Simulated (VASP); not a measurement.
Ag: single point with r2SCAN

Ag:

```
Ag
1.0
    -1.71598    1.71598    1.71598
     1.71598   -1.71598    1.71598
     1.71598    1.71598   -1.71598
Ag
1
Direct
  0.00000 0.00000 0.00000
```

This cell differs from its parent crystal: strain +0.050 along x and y, +0.050 along z.

- Program: VASP 6.6.1
- Task: single point
- Functional: r2SCAN
- Potentials or basis: VASP PAW PBE potentials, release 64 (Ag)
- Cutoff: 520 eV
- k mesh: 26 × 26 × 26
- Occupations: gaussian, width 0.15 eV
- Spin: no spin polarisation
- Dipole correction: no
- Further INCAR settings: ALGO = Normal; EDIFF = 1e-06; NBANDS = 12

- Pressure: -9.8 GPa
- Band gap on the k mesh: zero (an odd number of electrons rules out a gap without spin polarisation)

Levels at points of the mesh, in eV from the Fermi level:
```tsv
k point	band 3	band 4	band 5	band 6	band 7	band 8
(0.00, 0.00, 0.00)	-4.74	-4.74	-3.72	-3.72	17.91	17.91
(0.50, 0.00, 0.00)	-3.77	-3.64	-2.96	0.36	3.29	13.11
(0.50, 0.50, 0.50)	-3.14	-3.14	-3.14	6.66	6.66	6.66
```

Wall time 6.2 min on 1 thread of AMD EPYC 7R13 Processor (Zen 3), on a shared host, peak memory 0.2 GiB.

Caveat: the cell differs from its parent crystal (strain +0.050 along x and y, +0.050 along z); the cell stands under tension; the PAW data sets were made with another functional, which shifts forces and pressure a little.
